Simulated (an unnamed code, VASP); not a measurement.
Mg3O2: VASP beside the unnamed code

```xyz
5
Lattice="2.8082 1.6213 4.4336 -2.8082 1.6213 4.4336 0.0000 -3.2427 4.4336" Properties=species:S:1:pos:R:3 pbc="T T T"
Mg    0.9997    1.6213    4.4336
Mg    0.9043   -1.6764    4.4336
Mg   -1.9039    0.0551    4.4336
O     0.0000    0.0000    8.8651
O     0.0000    0.0000    4.4357
```

Alike in both runs: functional PBE; k mesh 6 × 6 × 6; occupations gaussian, width 0.02 eV; no spin polarisation.

The unnamed code relaxed the structure, and its values are those at the end. VASP's run is a single point on that final structure, the one shown.

|  | VASP | unnamed code |
| --- | --- | --- |
| version | VASP 6.6.1 | unnamed code |
| potentials or method | VASP PAW PBE potentials, release 64 (Mg, O) | scalar-relativistic, plane waves, PAW |
| plane-wave cutoff (eV) | 520 | 420 |
| valence electrons in the cell | 18 | 42 |

|  | VASP | unnamed code | unnamed code less VASP |
| --- | --- | --- | --- |
| gap on the k mesh at the Fermi level (eV) | 1.62 | 1.61 | -0.014 |
| least direct gap on the mesh (eV) | 1.81 | 1.79 | -0.011 |
| pressure (GPa) | -0.1 | 0.0 | +0.11 |

The functional is the same, so the differences come from potentials, cutoffs and numerics. VASP's potentials hold 18 valence electrons a cell and the unnamed code's 42, so a difference there can come from the potentials and not from the codes.

Time and hardware:

|  | VASP | unnamed code |
| --- | --- | --- |
| wall time | not given | 41 s |
| run on | 1 core | 1 thread |
| processor | Intel Xeon 6975P-C (Granite Rapids) | Intel Xeon 6975P-C (Granite Rapids) |
| launch command | `mpirun -np 1 vasp_std > vasp.out` | `dft run input.yaml --threads 1 --pin off --max-ram 2560MiB --backend cpu --events-out ev --progress --plain --runs-dir out` |

Each run was timed once on a host shared with other jobs, which can slow it. The unnamed code's time covers its whole relaxation, of 11 steps. The unnamed code was a development build.
